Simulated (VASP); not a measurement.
# W12C13 in VASP: single point with PBE+D3(BJ)

Aim: the single point of W12C13 with PBE+D3(BJ).

Everything below comes from runs of VASP 6.6.1. Logs are shortened: lines on timing, memory, paths and dates and some standing lists are left out, and cuts for length are marked.

**1. The cell of the first run**

The cell holds a slab with vacuum, 25 atoms: a = 5.804 Å, b = 5.804 Å, c = 26.082 Å, α = 90.00°, β = 90.00°, γ = 120.00°.

**2. Single point, PBE+D3(BJ)**

File INCAR:

```
SYSTEM = W12C13
PREC = Accurate
ENCUT = 520
EDIFF = 1E-6
ISMEAR = 0
SIGMA = 0.1
LREAL = Auto
LASPH = .TRUE.
NELM = 80
ALGO = Normal
ISIF = 2
LWAVE = .FALSE.
LCHARG = .FALSE.
LDIPOL = .TRUE.
IDIPOL = 3
DIPOL = 0.5 0.5 0.470
GGA = PE
IVDW = 12
NBANDS = 128
```

File KPOINTS:

```
Automatic mesh
0
G
  6 6 1
  0 0 0
```

File POSCAR:

```
W12C13
1.0
    5.8038113753      0.0000000000      0.0000000000
   -2.9019056877      5.0262480898      0.0000000000
    0.0000000000      0.0000000000     26.0816641279
C W
13 12
Direct
    0.3333333333      0.1666666667      0.3258994502
    0.3333333333      0.6666666667      0.3258994502
    0.8333333333      0.1666666667      0.3258994502
    0.8333333333      0.6666666667      0.3258994502
    0.3333333333      0.1666666667      0.4345070006
    0.3333333333      0.6666666667      0.4345070006
    0.8333333333      0.1666666667      0.4345070006
    0.8333333333      0.6666666667      0.4345070006
    0.3310484178      0.1620968355      0.5443492389
    0.3310484178      0.6689515822      0.5443492389
    0.8333333333      0.1666666667      0.5444594294
    0.8379031645      0.6689515822      0.5443492389
    0.5000000000      0.5000000000      0.6709570280
    0.0000000000      0.0000000000      0.3802032254
    0.0000000000      0.5000000000      0.3802032254
    0.5000000000      0.0000000000      0.3802032254
    0.5000000000      0.5000000000      0.3802032254
    0.0000132072     -0.0000132072      0.4886236639
    0.0000132072      0.5000264143      0.4886236639
    0.4999735857     -0.0000132072      0.4886236639
    0.5000000000      0.5000000000      0.4882368786
   -0.0007377817      0.0007377817      0.5966115553
   -0.0007377817      0.4985244366      0.5966115553
    0.5014755634      0.0007377817      0.5966115553
    0.5000000000      0.5000000000      0.5978826624
```

Potentials or basis: VASP PAW PBE potentials, release 64 (C, W_sv).

Started as:

```
$ cat potpaw_PBE.64/C/POTCAR potpaw_PBE.64/W_sv/POTCAR > POTCAR
$ mpirun -np 1 vasp_std > vasp.out
```

OUTCAR:

```text
SYSTEM = W12C13
   PREC = Accurate
   ENCUT = 520
   EDIFF = 1E-6
   ISMEAR = 0
   LREAL = Auto
   LASPH = .TRUE.
   NELM = 80
   ISIF = 2
   GGA = PE
   IVDW = 12
 IVDW          = 12

 ion  position               nearest neighbor table
   1  0.333  0.167  0.326-  14 2.19  17 2.19  16 2.19
   2  0.333  0.667  0.326-  15 2.19  16 2.19  17 2.19
   3  0.833  0.167  0.326-  16 2.19  15 2.19  14 2.19
   4  0.833  0.667  0.326-  17 2.19  14 2.19  15 2.19
   5  0.333  0.167  0.435-  21 2.18  18 2.19  20 2.19  14 2.19  17 2.19  16 2.19
   6  0.333  0.667  0.435-  21 2.18  19 2.19  20 2.19  15 2.19  16 2.19  17 2.19
   7  0.833  0.167  0.435-  20 2.19  19 2.19  18 2.19  16 2.19  15 2.19  14 2.19
   8  0.833  0.667  0.435-  21 2.18  18 2.19  19 2.19  17 2.19  14 2.19  15 2.19
   9  0.331  0.162  0.544-  24 2.15  22 2.15  25 2.20  18 2.21  20 2.21  21 2.24
  10  0.331  0.669  0.544-  23 2.15  24 2.15  25 2.20  19 2.21  20 2.21  21 2.24
  11  0.833  0.167  0.544-  24 2.15  23 2.15  22 2.15  20 2.22  19 2.22  18 2.22
  12  0.838  0.669  0.544-  23 2.15  22 2.15  25 2.20  18 2.21  19 2.21  21 2.24
  13  0.500  0.500  0.671-  25 1.91
  14  0.000  0.000  0.380-   5 2.19   1 2.19   8 2.19   4 2.19   7 2.19   3 2.19  18 2.83  17 2.90
                            17 2.90  16 2.90  16 2.90  15 2.90  15 2.90
  15  0.000  0.500  0.380-   6 2.19   2 2.19   7 2.19   3 2.19   8 2.19   4 2.19  19 2.83  16 2.90
                            16 2.90  17 2.90  17 2.90  14 2.90  14 2.90
  16  0.500  0.000  0.380-   7 2.19   3 2.19   6 2.19   2 2.19   5 2.19   1 2.19  20 2.83  15 2.90
                            15 2.90  14 2.90  14 2.90  17 2.90  17 2.90
  17  0.500  0.500  0.380-   8 2.19   4 2.19   5 2.19   1 2.19   6 2.19   2 2.19  21 2.82  14 2.90
                            14 2.90  15 2.90  15 2.90  16 2.90  16 2.90
  18  0.000  1.000  0.489-   5 2.19   8 2.19   7 2.19   9 2.21  12 2.21  11 2.22  22 2.82  14 2.83
                            20 2.90  19 2.90  21 2.90  21 2.90  20 2.90  19 2.90
  19  0.000  0.500  0.489-   6 2.19   8 2.19   7 2.19  10 2.21  12 2.21  11 2.22  23 2.82  15 2.83
                            20 2.90  18 2.90  21 2.90  21 2.90  20 2.90  18 2.90
  20  0.500  1.000  0.489-   6 2.19   5 2.19   7 2.19  10 2.21   9 2.21  11 2.22  24 2.82  16 2.83
                            19 2.90  18 2.90  21 2.90  21 2.90  19 2.90  18 2.90
  21  0.500  0.500  0.488-   8 2.18   5 2.18   6 2.18  10 2.24  12 2.24   9 2.24  17 2.82  25 2.86
                            19 2.90  20 2.90  18 2.90  18 2.90  19 2.90  20 2.90
  22  0.999  0.001  0.597-  11 2.15   9 2.15  12 2.15  18 2.82  24 2.89  23 2.89  25 2.90  25 2.90
                            24 2.91  23 2.91
  23  0.999  0.499  0.597-  11 2.15  12 2.15  10 2.15  19 2.82  24 2.89  22 2.89  25 2.90  25 2.90
                            24 2.91  22 2.91
  24  0.501  0.001  0.597-  11 2.15   9 2.15  10 2.15  20 2.82  23 2.89  22 2.89  25 2.90  25 2.90
                            23 2.91  22 2.91
  25  0.500  0.500  0.598-  13 1.91  10 2.20  12 2.20   9 2.20  21 2.86  22 2.90  22 2.90  23 2.90
                            23 2.90  24 2.90  24 2.90

  LATTYP: Found a hexagonal cell.
 ALAT       =     5.8038113753
 C/A-ratio  =     4.4938855592

  Lattice vectors:

[... 184 lines left out ...]
   LORBIT       =      0    0 simple, 1 ext, 2 COOP (PROOUT), +10 PAW based schemes
   GGA     = PE    functional components
   LHFCALC =     F    Hartree Fock is set to
   AEXX    =    0.0000 exact exchange contribution
   IVDW    =    12    specifies the selected vdW correction
   LEPSILON=     F    determine dielectric tensor
   LRPA    =     F    only Hartree local field effects (RPA)
 non-spin polarized calculation
 Gauss-broadening in eV      SIGMA  =   0.10
  energy-cutoff  :      520.00
  volume of cell :      760.84
 maximum number of plane-waves:     20511
 NGX is ok and might be reduce to    48
   NGX = 21   NGY = 21   NGZ = 97

 dipolmoment           0.000000      0.000000      1.574055 electrons x Angstroem

 number of electron     219.9999993 magnetization

 dipolmoment           0.000000      0.000000     -0.048008 electrons x Angstroem

 Free energy of the ion-electron system (eV)
  ---------------------------------------------------
  ext. energy  EPLUGINS =         0.00000000
  ---------------------------------------------------
  free energy    TOTEN  =      -253.90335491 eV

  energy without entropy =     -253.81880141  energy(sigma->0) =     -253.86107816

 E-fermi :  -0.2954     XC(G=0):  -5.5108

 val. band max:       -0.3034414554   @ k =   0.3333   0.1667   0.0000
 cond. band min:      -0.2940648248   @ k =   0.0000   0.0000   0.0000
 fundamental gap:      0.0093766307
 Fermi energy:        -0.2954199540

 k-point     1 :       0.0000    0.0000    0.0000
  band No.  band energies     occupation
      1     -74.4374      2.00000
      2     -74.3939      2.00000
      3     -74.3939      2.00000
      4     -74.3288      2.00000
      5     -74.2783      2.00000
      6     -74.2783      2.00000
[... 864 lines left out ...]
    121       1.6382      0.00000
    122       1.8354      0.00000
 [bands above 122 left out]

------------------------ aborting loop because EDIFF is reached ----------------------------------------

 vacuum level on the upper side and lower side of the slab       (xc-potential included)        -0.334        -0.039

 Edisp (eV)   -8.47699

 E8    (eV) :    -3.9788

  FORCE on cell =-STRESS in cart. coord.  units (eV):
  Direction    XX          YY          ZZ          XY          YZ          ZX
  --------------------------------------------------------------------------------------
  -------------------------------------------------------------------------------------
  Total      -6.16106    -6.16106   -18.86336     0.00000     0.00000     0.00000
  in kB     -12.97399   -12.97399   -39.72256     0.00000     0.00000     0.00000
  external pressure =      -21.89 kB  Pullay stress =        0.00 kB

 VOLUME and BASIS-vectors are now :
 -----------------------------------------------------------------------------
  energy-cutoff  :      520.00
  volume of cell :      760.84
      direct lattice vectors                 reciprocal lattice vectors
     5.803811375  0.000000000  0.000000000     0.172300569  0.099477780  0.000000000
    -2.901905688  5.026248090  0.000000000     0.000000000  0.198955559  0.000000000
     0.000000000  0.000000000 26.081664128     0.000000000  0.000000000  0.038341112

 POSITION                                       TOTAL-FORCE (eV/Angst)
 -----------------------------------------------------------------------------------
      1.45095      0.83771      8.50000         0.000000     -0.022576      4.682317
     -0.00000      3.35083      8.50000        -0.019552      0.011288      4.682317
      4.35286      0.83771      8.50000        -0.000000      0.000000      4.689851
      2.90191      3.35083      8.50000         0.019552      0.011288      4.682317
      1.45095      0.83771     11.33267         0.000000     -0.074027      1.142444
     -0.00000      3.35083     11.33267        -0.064110      0.037014      1.142444
[... 17 lines left out ...]
      2.90833      0.00371     15.56062         0.002681      0.001548      0.054479
      1.45095      2.51312     15.59377        -0.000000     -0.000000     -0.016315
 -----------------------------------------------------------------------------------
    total drift:                               -0.000000      0.000000     -0.000671

  FREE ENERGIE OF THE ION-ELECTRON SYSTEM (eV)
  ---------------------------------------------------
  free  energy   TOTEN  =      -262.3803420774 eV

  energy  without entropy=     -262.2957885809  energy(sigma->0) =     -262.33806533

 vacuum level on the upper side and lower side of the slab         5.542         5.851
```

Wall time 39 min (1 thread of Intel Xeon Platinum 8488C (Sapphire Rapids), shared host); peak memory 1.1 GiB.

Results:

```
Free energy                : -262.3803 eV
Largest force              : 5.881 eV/Å
Band gap on the k mesh     : zero (bands 110 and 111 overlap by 0.50 eV)
Dispersion energy per atom : -0.339 eV
```

Forces on the atoms (eV/Å):
```
C    0.000 -0.023  4.682
C   -0.020  0.011  4.682
C    0.000  0.000  4.690
C    0.020  0.011  4.682
C    0.000 -0.074  1.142
C   -0.064  0.037  1.142
C    0.000  0.000  1.057
C    0.064  0.037  1.142
C    0.000 -0.003 -0.004
C   -0.002  0.001 -0.004
C    0.000  0.000 -0.002
C    0.002  0.001 -0.004
C    0.000  0.000  0.075
W   -0.040  0.023 -5.880
W    0.000 -0.046 -5.880
W    0.040  0.023 -5.880
W    0.000  0.000 -5.823
W   -0.019  0.011  0.004
W    0.000 -0.022  0.004
W    0.019  0.011  0.004
W    0.000  0.000  0.025
W   -0.003  0.002  0.054
W    0.000 -0.003  0.054
W    0.003  0.002  0.054
W    0.000  0.000 -0.016
```

Levels at points of the mesh, in eV from the Fermi level:
```csv
k point,band 107,band 108,band 109,band 110,band 111,band 112,band 113,band 114
"(0.00, 0.00, 0.00)",0.00,0.01,0.01,0.30,0.35,0.84,0.84,0.88
"(0.50, 0.00, 0.00)",-0.63,-0.40,-0.36,-0.20,-0.20,0.01,0.48,0.82
```

Caveat: spin-orbit coupling is left out, which moves the levels of the heavy elements.
